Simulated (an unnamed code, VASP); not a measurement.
One calculation of YN, two programs

Contents of INCAR:

```
ALGO     = Normal         # electronic algorithm
EDIFF    = 1E-6           # SCF threshold, eV
ENCUT    = 600            # plane-wave cutoff, eV
GGA      = PE             # functional
GGA_COMPAT= F            
ISIF     = 2              # what is computed and relaxed
ISMEAR   = -1             # smearing method
LASPH    = T              # aspherical terms in the spheres
LCHARG   = F              # write CHGCAR
LREAL    = F              # projectors in reciprocal space
LWAVE    = F              # write WAVECAR
NBANDS   = 15             # bands
NELM     = 120            # most SCF steps
PREC     = Accurate       # precision mode
SIGMA    = 0.02           # smearing width, eV
```

File KPOINTS:

```
k-points
0
Gamma
  8 8 8
```

Contents of POSCAR:

```
YN
1.0
    0.0000000000      2.6863963115      2.6863963115
    2.6863963115      0.0000000000      2.6863963115
    2.6863963115      2.6863963115      0.0000000000
Y N
1 1
Direct
    0.0000000000      0.0000000000      0.0000000000
    0.2500000000      0.2500000000      0.2500000000
```

Input for the unnamed code:

```yaml
crystal:
  lattice:
    - [0.0, 2.6863963115, 2.6863963115]
    - [2.6863963115, 0.0, 2.6863963115]
    - [2.6863963115, 2.6863963115, 0.0]
  atoms:
    - { symbol: "Y", position: [0.0, 0.0, 0.0] }
    - { symbol: "N", position: [0.25, 0.25, 0.25] }
kpoints:
  mp_grid: { grid: [8, 8, 8] }
  band_path:
    path:
      - [0.0, 0.0, 0.0]
      - [-0.5, -0.5, 0.0]
      - [-0.375, -0.375, 0.25]
      - [-0.375, 0.0, 0.375]
      - [0.0, 0.0, 0.5]
      - [-0.5, -0.25, 0.25]
    npoints: 1
hamiltonian:
  xc: pbe
scf:
  occupations: { method: fermi_dirac, width: 0.02 }
  n_extra_bands: 4
output:
  forces: true
  stress: true
  eigenvalues: true
```

Change from the starting cell: hydrostatic strain +2.0%.

Alike in both runs: task single point; functional PBE; k mesh 8 × 8 × 8; occupations fermi-dirac, width 0.02 eV; no spin polarisation.

```csv
,VASP,unnamed code
version,VASP 6.6.1,unnamed code
potentials or method,"VASP PAW PBE potentials, release 64 (Y_sv, N)","plane waves, PAW"
plane-wave cutoff (eV),600,420
valence electrons in the cell,16,16
```

```csv
,VASP,unnamed code,unnamed code less VASP
gap on the k mesh at the Fermi level (eV),1.91,1.92,+0.013
pressure (GPa),-5.6,-5.4,+0.20
```

With one functional, cell and mesh, what is left measures potentials, basis and numerics.
